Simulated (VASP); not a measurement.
Here is a VASP 6.6.1 calculation.

The input INCAR:

```
SYSTEM = AlN
  PREC = Accurate
  ENCUT = 520
  EDIFF = 1E-6
  ISMEAR = 0
  SIGMA = 0.02
  LREAL = .False.
  LASPH = .True.
  NELM = 120
  ALGO = Normal
  ISIF = 2
  LWAVE = .False.
  LCHARG = .True.
  LDIPOL = .True.
  IDIPOL = 3
  DIPOL = 0.5 0.5 0.500
  GGA = PE
  IVDW = 12
  LELF = .True.
  LVHAR = .True.
  LVACPOTAV = .True.
  NBANDS = 11
  GGA_COMPAT = .False.
  NELMDL = -8
```

File KPOINTS:

```
regular mesh
0
Gamma
  9 9 1
  0 0 0
```

File POSCAR:

```
AlN
1.0
    3.1270000000      0.0000000000      0.0000000000
   -1.5635000000      2.7080614376      0.0000000000
    0.0000000000      0.0000000000     28.0000000000
Al N
1 1
Direct
    0.3333333333      0.6666666667      0.5127500000
    0.6666666667      0.3333333333      0.4872500000
```

Potentials or basis: VASP PAW PBE potentials, release 64 (Al, N).

Launch:

```console
$ cat potpaw_PBE.64/Al/POTCAR potpaw_PBE.64/N/POTCAR > POTCAR
$ mpirun -np 1 vasp_std > vasp.out
```

Estimate the dispersion energy per atom.

-0.091 eV.

What does it give for the band gap on the k mesh?

0.91 eV.

What does it give for the largest force?

4.381 eV/Å.

Forces on the atoms (eV/Å):
```
Al   0.000  0.000 -4.381
N    0.000  0.000  4.381
```

Timing: the PBE+D3(BJ) single point behind this (2 atoms in its input) took 63 s on one MPI rank of Intel Xeon 8481C. The host was shared with other jobs.
